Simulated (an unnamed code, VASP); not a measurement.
# HF: VASP beside the unnamed code

```
F H
1.0
     7.20483    0.00000    0.00000
     0.00000    7.20483    0.00000
     0.00000    0.00000    7.20483
F H
10 10
Direct
  0.11558 0.97186 0.87095
  0.77989 0.27276 0.28037
  0.32979 0.70806 0.79265
  0.43707 0.97117 0.39081
  0.53374 0.16148 0.65322
  0.97164 0.98760 0.17730
  0.66149 0.71589 0.43091
  0.61341 0.48673 0.68231
  0.52435 0.44611 0.08644
  0.09884 0.66631 0.31813
  0.20019 0.86879 0.85335
  0.85327 0.17044 0.23650
  0.40912 0.62504 0.85745
  0.51218 0.85846 0.40398
  0.49487 0.09426 0.53986
  0.03042 0.98354 0.05307
  0.64268 0.61714 0.52181
  0.58219 0.35485 0.65919
  0.62329 0.38361 0.14881
  0.04811 0.78331 0.28945
```

Alike in both runs: functional PBE; k mesh 1 × 1 × 1; occupations fermi-dirac, width 0.02 eV; no spin polarisation.

The unnamed code relaxed the structure, and its values are those at the end. VASP's run is a single point on that final structure, the one shown.

|  | VASP | unnamed code |
| --- | --- | --- |
| version | VASP 6.6.1 | unnamed code |
| potentials or method | VASP PAW PBE potentials, release 64 (F, H) | scalar-relativistic, plane waves, PAW |
| plane-wave cutoff (eV) | 520 | 420 |
| valence electrons in the cell | 80 | 80 |

The unnamed code gave:

- rms of the force components (eV/Å): 0.051

**Question.** Estimate VASP's values.

**Answer.** rms of the force components (eV/Å): 0.132.

With one functional, cell and mesh, what is left measures potentials, basis and numerics.

Run times:

|  | VASP | unnamed code |
| --- | --- | --- |
| wall time | not given | 21 s |
| run on | 1 core | 1 thread |
| processor | Intel Xeon Platinum 8259CL (Skylake/Cascade Lake) | Intel Xeon Platinum 8488C (Sapphire Rapids) |
| launch command | `mpirun -np 1 vasp_gam > vasp.out` | `dft run input.yaml --threads 1 --pin off --max-ram 3072MiB --backend cpu --events-out ev --progress --plain --runs-dir out` |

Each time is that of a single run on a host shared with other jobs, which can slow it. The unnamed code's time covers its whole relaxation, of 14 steps. The unnamed code was a development build.
